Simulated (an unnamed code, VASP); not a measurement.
# GdN in VASP and in the unnamed code

INCAR

```
ALGO = Normal
EDIFF = 1E-6
ENCUT = 600
GGA = PE
GGA_COMPAT = False
ISIF = 2
ISMEAR = 0
ISPIN = 2
LASPH = True
LCHARG = True
LDAU = True
LDAUJ = 0 0
LDAUL = 3 -1
LDAUPRINT = 1
LDAUTYPE = 2
LDAUU = 6 0
LELF = True
LMAXMIX = 6
LORBIT = 11
LREAL = False
LVHAR = True
LWAVE = False
MAGMOM = 7 7 -7 -7 0 0 0 0
NBANDS = 60
NELM = 200
PREC = Accurate
SIGMA = 0.05
```

The input KPOINTS:

```
k-points
0
Gamma
  3 2 4
```

POSCAR

```
GdN
1.0
    4.3247826489      0.0000000000      0.0000000000
    0.0000000000      8.6495652978      0.0000000000
    0.0000000000      0.0000000000      3.5938191369
Gd N
4 4
Direct
    0.5000000000      1.0000000000      0.2439616392
    0.0000000000      0.2500000000      0.7560383608
    0.5000000000      0.5000000000      0.2439616392
    0.0000000000      0.7500000000      0.7560383608
    1.0000000000      0.0000000000      0.0000000000
    0.5000000000      0.2500000000      0.0000000000
    1.0000000000      0.5000000000      0.0000000000
    0.5000000000      0.7500000000      0.0000000000
```

Input for the unnamed code:

```yaml
crystal:
  lattice:
    - [4.3247826489, 0.0, 0.0]
    - [0.0, 8.6495652978, 0.0]
    - [0.0, 0.0, 3.5938191369]
  atoms:
    - { symbol: Gd, position: [0.5, 1.0, 0.2439616392], spin: 7.0 }
    - { symbol: Gd, position: [0.0, 0.25, 0.7560383608], spin: 7.0 }
    - { symbol: "N", position: [1.0, 0.0, 0.0] }
    - { symbol: "N", position: [0.5, 0.25, 0.0] }
    - { symbol: Gd, position: [0.5, 0.5, 0.2439616392], spin: -7.0 }
    - { symbol: Gd, position: [0.0, 0.75, 0.7560383608], spin: -7.0 }
    - { symbol: "N", position: [1.0, 0.5, 0.0] }
    - { symbol: "N", position: [0.5, 0.75, 0.0] }
basis:
  ecutwfc: 420
  ecutrho_ratio: 4
kpoints:
  mp_grid: { grid: [3, 2, 4] }
hamiltonian:
  xc: pbe
  hubbard: { sites: [{ species: Gd, l: f, u_eff: 6.0 }] }
scf:
  occupations: { method: gaussian, width: 0.05 }
output:
  forces: true
  stress: true
  eigenvalues: true
  populations: true
  hubbard: { sites: [{ species: Gd, l: f }] }
magnetization:
  spin_polarized: true
```

Alike in both runs: task single point; functional PBE; k mesh 3 × 2 × 4; occupations gaussian, width 0.05 eV; collinear spin; Hubbard terms Gd f U = 6.0 eV.

```csv
,VASP,unnamed code
version,VASP 6.6.1,unnamed code
potentials or method,"VASP PAW PBE potentials, release 64 (Gd, N)","scalar-relativistic, plane waves, PAW"
plane-wave cutoff (eV),600,420
valence electrons in the cell,92,92
```

The unnamed code gave:

```
gap on the k mesh at the Fermi level (eV)                     : 0.66
least direct gap on the mesh (eV)                             : 0.90
pressure (GPa)                                                : 0.2
rms of the force components (eV/Å)                            : 0.012
net moment per atom (μB)                                      : 0.00
size of the moment on the site where the two differ most (μB) : 6.87
```

Problem. What did VASP give for the same quantities?

Solution. gap on the k mesh at the Fermi level (eV): 0.67; least direct gap on the mesh (eV): 0.91; pressure (GPa): 0.3; rms of the force components (eV/Å): 0.026; net moment per atom (μB): 0.00; size of the moment on the site where the two differ most (μB): 6.86.

Site moments also hang on the region over which each program counts them. The programs project onto different local orbitals, so the same U acts differently, and such runs can settle in different states. The unnamed code's warnings: stability check not made.

The k mesh is coarse, so the values compare programs but aren't converged. Spin-orbit coupling is off throughout.

Time and hardware:

- unnamed code: 26 s of wall time on 2 threads of an Arm Neoverse V2, started by `dft run input.yaml --threads 2 --pin off --max-ram 2662MiB --backend cpu --events-out ev --progress --plain --runs-dir out`.

Each run was timed once on a shared host, so it is rough. A run may also have computed things that aren't shown. The unnamed code was a development build. These times show the scale of the cost.
